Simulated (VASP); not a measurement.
## Au: relaxation of the atoms with PBE+D3(BJ)

Au, a slab with vacuum:

```xyz
12
Lattice="5.8028 0.0000 0.0000 -2.9014 5.0254 0.0000 0.0000 0.0000 20.7380" Properties=species:S:1:pos:R:3 pbc="T T T"
Au    1.4507    0.8376    8.0000
Au    0.0000    3.3502    8.0000
Au    4.3521    0.8376    8.0000
Au    2.9014    3.3502    8.0000
Au    2.9014    1.6751   10.3690
Au    1.4507    4.1878   10.3690
Au    0.0000    1.6751   10.3690
Au   -1.4507    4.1878   10.3690
Au   -1.4507    2.5127   12.7380
Au    0.0000    0.0000   12.7380
Au    1.4507    2.5127   12.7380
Au    2.9014    0.0000   12.7380
```

```json
{"Program": "VASP 6.6.1", "Task": "relaxation of the atoms", "Functional": "PBE", "Dispersion": "D3(BJ)", "Potentials or basis": "VASP PAW PBE potentials, release 64 (Au)", "Cutoff": "520 eV", "k mesh": "4 × 4 × 1", "Occupations": "gaussian, width 0.1 eV", "Spin": "no spin polarisation", "Dipole correction": "yes", "Atoms held fixed (from 0)": "[0, 1, 2, 3]", "Further INCAR settings": "ALGO = Normal; EDIFF = 1e-06; IBRION = 2; EDIFFG = -0.03; NSW = 90"}
```

The energy gained by relaxing is 10.8 meV/atom. The ionic steps are 11 and the band gap on the k mesh is zero (bands 66 and 67 overlap by 0.71 eV). The dispersion energy per atom is -0.435 eV.

The path:
```csv
step,energy change (eV),largest force on free atoms (eV/Å),pressure (GPa)
1,0.0000,0.2340,-1.32
2,-0.0098,0.1987,-1.41
3,-0.0304,0.1737,-1.66
4,-0.0407,0.3877,-2.11
5,-0.0475,0.3762,-2.17
6,-0.0664,0.3433,-2.35
7,-0.0957,0.2817,-2.68
8,-0.1095,0.1783,-3.25
9,-0.1121,0.2046,-3.10
10,-0.1231,0.1315,-3.04
11,-0.1294,0.0265,-2.95
```

Final structure:
```xyz
12
Lattice="5.8028 0.0000 0.0000 -2.9014 5.0254 0.0000 0.0000 0.0000 20.7380" Properties=species:S:1:pos:R:3 pbc="T T T"
Au    1.4507    0.8376    8.0000
Au    0.0000    3.3502    8.0000
Au    4.3521    0.8376    8.0000
Au    2.9014    3.3502    8.0000
Au    2.9014    1.6751   10.4827
Au    1.4507    4.1878   10.4827
Au    0.0000    1.6751   10.4827
Au   -1.4507    4.1878   10.4827
Au   -1.4507    2.5127   12.9754
Au    0.0000    0.0000   12.9754
Au    1.4507    2.5127   12.9754
Au    2.9014    0.0000   12.9754
```

Levels at points of the mesh, in eV from the Fermi level:
```csv
k point,band 61,band 62,band 63,band 64,band 65,band 66,band 67,band 68,band 69,band 70
"(0.00, 0.00, 0.00)",-1.56,-1.56,-1.56,0.28,0.29,0.29,0.29,1.22,1.22,1.22
"(0.50, 0.00, 0.00)",-2.12,-2.12,-1.88,-1.88,-0.19,-0.19,0.06,0.06,1.05,1.05
```

Run time: 5.6 min on 1 × NVIDIA H100 80GB with 1 thread of AMD EPYC 7R13 Processor (Zen 3), with other jobs on the host, peak memory 1.6 GiB.

Caveat: spin-orbit coupling is left out, which moves the levels of the heavy elements.
